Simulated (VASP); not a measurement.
Write the native input for VASP 6.6.1 that does the following.

- Task: relaxation of cell and atoms
- Functional: PBE
- Potentials or basis: VASP PAW PBE potentials, release 64 (Si, O)
- Cutoff: 600 eV
- k mesh: 3 × 3 × 3
- Occupations: gaussian, width 0.01 eV
- Spin: no spin polarisation
- Dipole correction: no
- Further INCAR settings: ALGO = Normal; EDIFF = 1e-07; IBRION = 2; EDIFFG = -0.01; NSW = 40; ISIF = 3

The structure of SiO2 lies in POSCAR:

```
SiO2
1.0
    5.0143200000      0.0000000000      0.0000000000
   -2.5071600000      4.3425285000      0.0000000000
    0.0000000000      0.0000000000      5.5131000000
Si O
3 6
Direct
    0.4697000000      0.0000000000      0.6666666670
    0.0000000000      0.4697000000      0.3333333330
    0.5303000000      0.5303000000      0.0000000000
    0.4135000000      0.2669000000      0.7858000000
    0.7331000000      0.1466000000      0.4524666670
    0.8534000000      0.5865000000      0.1191333330
    0.2669000000      0.4135000000      0.2142000000
    0.1466000000      0.7331000000      0.5475333330
    0.5865000000      0.8534000000      0.8808666670
```

These files were run (other wordings do the same):

INCAR

```
SYSTEM = SiO2
  ALGO = Normal
  EDIFF = 1E-7
  EDIFFG = -0.01
  ENCUT = 600
  GGA = PE
  GGA_COMPAT = .FALSE.
  IBRION = 2
  ISIF = 3
  ISMEAR = 0
  LASPH = .TRUE.
  LCHARG = .FALSE.
  LREAL = .FALSE.
  LWAVE = .FALSE.
  NELM = 120
  NELMIN = 4
  NSW = 40
  PREC = Accurate
  SIGMA = 0.01
```

KPOINTS

```
k-points
0
G
  3 3 3
  0 0 0
```

Potentials or basis: VASP PAW PBE potentials, release 64 (Si, O).

Command:

```sh
$ cat potpaw_PBE.64/Si/POTCAR potpaw_PBE.64/O/POTCAR > POTCAR
$ mpirun -np 1 vasp_std > vasp.out
```

Results of the run:

The relaxed volume is 13.26 Å³/atom, the relaxed cell is a = 5.005 Å, b = 5.005 Å, c = 5.501 Å, α = 90.00°, β = 90.00°, γ = 120.00° and the space group after relaxing (to 0.05 Å) is P3_221 (No. 154). The energy gained by relaxing is 4.8 meV/atom. The ionic steps are 25, the pressure after relaxing is 0.0 GPa and the largest force after relaxing is 0.008 eV/Å. The band gap on the k mesh is 5.70 eV, indirect (least direct gap 6.03 eV).

Caveat: the k points lie up to 0.48 Å⁻¹ apart in the final cell.

Wall time 8.6 min on 1 thread of Intel(R) Xeon(R) Platinum 8488C (Sapphire Rapids), with other jobs on the host, peak memory 0.26 GiB.
